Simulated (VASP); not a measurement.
# Ru (P6_3/mmc) in VASP: single point with RPBE

Aim: the single point of Ru with RPBE.

Program: VASP 6.6.1. These are calculated values, not measurements. Logs are shortened: lines on timing, memory, paths and dates and some standing lists are left out, and cuts for length are marked.

### Step 1. The cell of the first run

The structure is hexagonal, space group P6_3/mmc (No. 194). Conventional cell: a = 2.735 Å, b = 2.735 Å, c = 4.312 Å, α = 90.00°, β = 90.00°, γ = 120.00°. Ru (site symmetry -6m2) has 12 Ru at 2.67 to 2.74 Å within 3.5 Å.

### Step 2. Single point, RPBE

INCAR reads:

```
PREC     = Accurate       # precision mode
ENCUT    = 520            # plane-wave cutoff, eV
EDIFF    = 1E-6           # SCF threshold, eV
ISMEAR   = 0              # smearing method
SIGMA    = 0.1            # smearing width, eV
LREAL    = False          # projectors in reciprocal space
LASPH    = True           # aspherical terms in the spheres
NELM     = 60             # most SCF steps
ALGO     = Normal         # electronic algorithm
ISIF     = 2              # what is computed and relaxed
LWAVE    = False          # write WAVECAR
LCHARG   = False          # write CHGCAR
GGA      = RP             # functional
NBANDS   = 21             # bands
```

KPOINTS reads:

```
regular mesh
0
Gamma
  24 24 14
```

POSCAR reads:

```
Ru
1.0
    2.7351145733      0.0000000000      0.0000000000
    1.3675572866      2.3686787027      0.0000000000
    0.0000000000      0.0000000000      4.3117958674
Ru
2
Direct
    0.0000000000      0.0000000000      0.1000000000
    0.3333333333      0.3333333333      0.6000000000
```

Potentials or basis: VASP PAW PBE potentials, release 64 (Ru_pv).

On the command line:

```
$ cat potpaw_PBE.64/Ru_pv/POTCAR > POTCAR
$ mpirun -np 1 vasp_std > vasp.out
```

OUTCAR:

```text
PREC = Accurate
   ENCUT = 520
   EDIFF = 1E-6
   ISMEAR = 0
   LREAL = False
   LASPH = True
   NELM = 60
   ISIF = 2
   GGA = RP

 ion  position               nearest neighbor table
   1  0.000  0.000  0.100-   2 2.67   2 2.67   2 2.67   2 2.67   2 2.67   2 2.67
   2  0.333  0.333  0.600-   1 2.67   1 2.67   1 2.67   1 2.67   1 2.67   1 2.67

  LATTYP: Found a hexagonal cell.
 ALAT       =     2.7351145732
 C/A-ratio  =     1.5764589570

  Lattice vectors:

 A1 = (  -1.3675572866,  -2.3686787027,   0.0000000000)
 A2 = (   2.7351145733,   0.0000000000,   0.0000000000)
 A3 = (   0.0000000000,   0.0000000000,   4.3117958674)

Analysis of symmetry for initial positions (statically):
=====================================================================
 Subroutine PRICEL returns:
 Original cell was already a primitive cell.

 Routine SETGRP: Setting up the symmetry group for a
 hexagonal supercell.

 Subroutine GETGRP returns: Found 24 space group operations
 (whereof  6 operations were pure point group operations)
 out of a pool of 24 trial point group operations.

The static configuration has the point symmetry C_3v.
 The point group associated with its full space group is D_6h.

Analysis of symmetry for dynamics (positions and initial velocities):
=====================================================================
 Subroutine PRICEL returns:
 Original cell was already a primitive cell.

 Routine SETGRP: Setting up the symmetry group for a
 hexagonal supercell.

 Subroutine GETGRP returns: Found 24 space group operations
 (whereof  6 operations were pure point group operations)
 out of a pool of 24 trial point group operations.

The dynamic configuration has the point symmetry C_3v.
 The point group associated with its full space group is D_6h.

 Subroutine INISYM returns: Found 24 space group operations
 (whereof  6 operations are pure point group operations),
 and found     1 'primitive' translations

----------------------------------------------------------------------------------------

                                     Primitive cell

  volume of cell :      27.9344

  direct lattice vectors                    reciprocal lattice vectors
     2.735114573  0.000000000  0.000000000     0.365615397 -0.211088148  0.000000000
     1.367557287  2.368678703  0.000000000     0.000000000  0.422176296  0.000000000
     0.000000000  0.000000000  4.311795867     0.000000000  0.000000000  0.231921926

  length of vectors
     2.735114573  2.735114573  4.311795867     0.422176296  0.422176296  0.231921926

  position of ions in fractional coordinates (direct lattice)
     0.000000000  0.000000000  0.100000000
     0.333333333  0.333333333  0.600000000

  ion indices of the primitive-cell ions
   primitive index   ion index
                 1           1
                 2           2

----------------------------------------------------------------------------------------

 KPOINTS: regular mesh

Automatic generation of k-mesh.
 Grid dimensions read from file:
 generate k-points for:   24   24   14

 Generating k-lattice:

  Cartesian coordinates                     Fractional coordinates (reciprocal lattice)
     0.015233975 -0.008795339  0.000000000     0.041666667  0.000000000  0.000000000
     0.000000000  0.017590679  0.000000000     0.000000000  0.041666667  0.000000000
     0.000000000  0.000000000  0.016565852     0.000000000  0.000000000  0.071428571

  Length of vectors
     0.017590679  0.017590679  0.016565852

  Shift w.r.t. Gamma in fractional coordinates (k-lattice)
     0.000000000  0.000000000  0.000000000

 Subroutine IBZKPT returns following result:
 ===========================================

 Found    488 irreducible k-points:

 Following reciprocal coordinates:
            Coordinates               Weight
  0.000000  0.000000  0.000000      1.000000
  0.041667  0.000000  0.000000      6.000000
  0.083333  0.000000  0.000000      6.000000
  0.125000  0.000000  0.000000      6.000000
  0.166667  0.000000  0.000000      6.000000
  0.208333  0.000000  0.000000      6.000000
[... 16 lines left out ...]
  0.458333  0.041667  0.000000     12.000000
  0.500000  0.041667  0.000000     12.000000
 [... further k-points ...]
   k-points           NKPTS =    488   k-points in BZ     NKDIM =    488   number of bands    NBANDS=     21
   number of dos      NEDOS =    301   number of ions     NIONS =      2
   total plane-waves  NPLWV =  12800
   dimension x,y,z NGX =    20 NGY =   20 NGZ =   32
   dimension x,y,z NGXF=    40 NGYF=   40 NGZF=   64
   ions per type =               2
   NGX,Y,Z   is equivalent  to a cutoff of  12.16, 12.16, 12.34 a.u.
   NGXF,Y,Z  is equivalent  to a cutoff of  24.31, 24.31, 24.68 a.u.
 SYSTEM =  unknown system
   PREC   = accura    normal or accurate (medium, high low for compatibility)
   ISTART =      0    job   : 0-new  1-cont  2-samecut
   ICHARG =      2    charge: 1-file 2-atom 10-const
   ISPIN  =      1    spin polarized calculation?
   LNONCOLLINEAR =      F non collinear calculations
   LSORBIT =      F    spin-orbit coupling
   LASPH  =      T    aspherical Exc in radial PAW
   ENCUT  =  520.0 eV  38.22 Ry    6.18 a.u.   5.09  5.09  8.02*2*pi/ulx,y,z
   NELM   =     60;   NELMIN=  2; NELMDL= -5     # of ELM steps
   EDIFF  = 0.1E-05   stopping-criterion for ELM
   LREAL  =      F    real-space projection
   EDIFFG = 0.1E-04   stopping-criterion for IOM
   NSW    =      0    number of steps for IOM
   IBRION =     -1    ionic relax: 0-MD 1-quasi-New 2-CG
   NFREE  =      0    steps in history (QN), initial steepest desc. (CG)
   ISIF   =      2    stress and relaxation
   ISYM   =      2    0-nonsym 1-usesym 2-fastsym
   POTIM  = 0.5000    time-step for ionic-motion
   TEBEG  =    0.0;   TEEND  =   0.0 temperature during run
   PSTRESS=    0.0 pullay stress
   NELECT =      28.0000    total number of electrons
   NUPDOWN=      -1.0000    fix difference up-down
   EMIN   =  10.00;   EMAX   =-10.00  energy-range for DOS
   EFERMI =   0.00;   METHOD = LEGACY
   ISMEAR =     0;   SIGMA  =   0.10  broadening in eV -4-tet -1-fermi 0-gaus
   EFERMI_NEDOS =   21; number of points for ismear=-14 and -15
   IALGO  =     38    algorithm
   IMIX   =      4    mixing-type and parameters
     AMIX     =   0.40;   BMIX     =  1.00
     AMIX_MAG =   1.60;   BMIX_MAG =  1.00
  volume/ion in A,a.u.               =      13.97        94.26
  Fermi-wavevector in a.u.,A,eV,Ry     =   1.638378  3.096086 36.521899  2.684284
  Thomas-Fermi vector in A             =   2.729361
   LORBIT       =      0    0 simple, 1 ext, 2 COOP (PROOUT), +10 PAW based schemes
   GGA     = RP    functional components
   LHFCALC =     F    Hartree Fock is set to
   AEXX    =    0.0000 exact exchange contribution
   IVDW    =     0    specifies the selected vdW correction
   LEPSILON=     F    determine dielectric tensor
   LRPA    =     F    only Hartree local field effects (RPA)
 non-spin polarized calculation
 Gauss-broadening in eV      SIGMA  =   0.10
  energy-cutoff  :      520.00
  volume of cell :       27.93
 maximum number of plane-waves:       774
   NGX = 11   NGY = 11   NGZ = 17

 number of electron      27.9999996 magnetization

 Free energy of the ion-electron system (eV)
  ---------------------------------------------------
  ext. energy  EPLUGINS =         0.00000000
  ---------------------------------------------------
  free energy    TOTEN  =       -17.17719196 eV

  energy without entropy =      -17.16663610  energy(sigma->0) =      -17.17191403

 E-fermi :  12.4145     XC(G=0): -13.8689

 val. band max:       12.4136558733   @ k =   0.3750   0.0417   0.2857
 cond. band min:      12.4158464893   @ k =   0.3750   0.0833   0.0714
 fundamental gap:      0.0021906160
 Fermi energy:        12.4144669329

 k-point     1 :       0.0000    0.0000    0.0000
  band No.  band energies     occupation
      1     -31.1467      2.00000
      2     -30.3007      2.00000
      3     -30.3007      2.00000
      4     -30.1420      2.00000
      5     -30.1420      2.00000
      6     -30.0984      2.00000
[... 13 lines left out ...]
     20      22.9527      0.00000
     21      22.9544      0.00000

 k-point     2 :       0.0417    0.0000    0.0000
  band No.  band energies     occupation
      1     -31.1413      2.00000
      2     -30.3121      2.00000
      3     -30.3046      2.00000
      4     -30.1539      2.00000
      5     -30.1436      2.00000
      6     -30.1009      2.00000
[... 13 lines left out ...]
     20      22.9528      0.00000
     21      22.9544      0.00000

 k-point     3 :       0.0833    0.0000    0.0000
  band No.  band energies     occupation
      1     -31.1252      2.00000
      2     -30.3454      2.00000
      3     -30.3159      2.00000
      4     -30.1887      2.00000
      5     -30.1482      2.00000
      6     -30.1086      2.00000
[... 13 lines left out ...]
     20      22.9528      0.00000
     21      22.9543      0.00000

 k-point     4 :       0.1250    0.0000    0.0000
  band No.  band energies     occupation
      1     -31.0990      2.00000
      2     -30.3983      2.00000
      3     -30.3336      2.00000
      4     -30.2435      2.00000
      5     -30.1557      2.00000
      6     -30.1214      2.00000
[... 13 lines left out ...]
     20      22.9528      0.00000
     21      22.9541      0.00000

 k-point     5 :       0.1667    0.0000    0.0000
  band No.  band energies     occupation
      1     -31.0636      2.00000
      2     -30.4675      2.00000
      3     -30.3562      2.00000
      4     -30.3139      2.00000
      5     -30.1660      2.00000
      6     -30.1394      2.00000
[... 13 lines left out ...]
     20      22.9528      0.00000
     21      22.9540      0.00000

 k-point     6 :       0.2083    0.0000    0.0000
  band No.  band energies     occupation
      1     -31.0202      2.00000
      2     -30.5481      2.00000
      3     -30.3944      2.00000
      4     -30.3820      2.00000
      5     -30.1784      2.00000
      6     -30.1624      2.00000
[... 13 lines left out ...]
     20      22.9528      0.00000
     21      22.9538      0.00000

 k-point     7 :       0.2500    0.0000    0.0000
  band No.  band energies     occupation
      1     -30.9705      2.00000
      2     -30.6346      2.00000
      3     -30.4792      2.00000
      4     -30.4091      2.00000
      5     -30.1921      2.00000
      6     -30.1903      2.00000
[... 13 lines left out ...]
     20      22.9528      0.00000
     21      22.9536      0.00000
[... 291 lines left out ...]
      1     -30.8852      2.00000
      2     -30.7610      2.00000
      3     -30.6075      2.00000
      4     -30.4488      2.00000
      5     -30.2420      2.00000
      6     -30.2198      2.00000
[... 13 lines left out ...]
     20      22.9527      0.00000
     21      22.9532      0.00000

 k-point    21 :       0.3750    0.0417    0.0000
  band No.  band energies     occupation
      1     -30.8359      2.00000
      2     -30.8294      2.00000
      3     -30.6748      2.00000
      4     -30.4739      2.00000
      5     -30.2787      2.00000
      6     -30.2329      2.00000
[... 13 lines left out ...]
     20      22.9511      0.00000
     21      23.1664      0.00000

 k-point    22 :       0.4167    0.0417    0.0000
  band No.  band energies     occupation
      1     -30.8969      2.00000
      2     -30.7770      2.00000
      3     -30.7294      2.00000
      4     -30.4938      2.00000
      5     -30.3155      2.00000
      6     -30.2437      2.00000
[... 13 lines left out ...]
     20      22.9600      0.00000
     21      23.0339      0.00000

 k-point    23 :       0.4583    0.0417    0.0000
  band No.  band energies     occupation
      1     -30.9400      2.00000
      2     -30.7678      2.00000
      3     -30.7338      2.00000
      4     -30.5076      2.00000
      5     -30.3476      2.00000
      6     -30.2514      2.00000
[... 13 lines left out ...]
     20      22.9528      0.00000
     21      23.0843      0.00000

 k-point    24 :       0.5000    0.0417    0.0000
  band No.  band energies     occupation
      1     -30.9623      2.00000
      2     -30.7876      2.00000
      3     -30.7082      2.00000
      4     -30.5147      2.00000
      5     -30.3675      2.00000
      6     -30.2554      2.00000
[... 13 lines left out ...]
     20      22.9527      0.00000
     21      23.2826      0.00000

 [... further k-points ...]

------------------------ aborting loop because EDIFF is reached ----------------------------------------

  FORCE on cell =-STRESS in cart. coord.  units (eV):
  Direction    XX          YY          ZZ          XY          YZ          ZX
  --------------------------------------------------------------------------------------
  -------------------------------------------------------------------------------------
  Total       -0.0166755     -0.0166755     -0.0143673      0.0000000      0.0000000      0.0000000
  in kB       -0.9564222     -0.9564222     -0.8240327      0.0000000      0.0000000      0.0000000
  external PRESSURE =      -0.9122923 kB  Pullay stress =       0.0000000 kB

 VOLUME and BASIS-vectors are now :
 -----------------------------------------------------------------------------
  energy-cutoff  :      520.00
  volume of cell :       27.93
      direct lattice vectors                 reciprocal lattice vectors
     2.735114573  0.000000000  0.000000000     0.365615397 -0.211088148  0.000000000
     1.367557287  2.368678703  0.000000000     0.000000000  0.422176296  0.000000000
     0.000000000  0.000000000  4.311795867     0.000000000  0.000000000  0.231921926

 POSITION                                       TOTAL-FORCE (eV/Angst)
 -----------------------------------------------------------------------------------
      0.00000      0.00000      0.43118        -0.000000     -0.000000     -0.000000
      1.36756      0.78956      2.58708         0.000000      0.000000      0.000000
 -----------------------------------------------------------------------------------
    total drift:                                0.000000      0.000000     -0.000016

  FREE ENERGIE OF THE ION-ELECTRON SYSTEM (eV)
  ---------------------------------------------------
  free  energy   TOTEN  =       -17.1771919616 eV

  energy  without entropy=      -17.1666361024  energy(sigma->0) =      -17.17191403
```

Wall time 2.2 min (1 thread of Oxide Virtual Turin-like, shared host); peak memory 0.28 GiB.

Results:

```yaml
Free_energy: -17.1772 eV
Pressure: -0.1 GPa
Band_gap_on_the_k_mesh: zero (bands 14 and 15 overlap by 3.02 eV)
```

Caveat: the PAW data sets were made with another functional, which shifts forces and pressure a little.
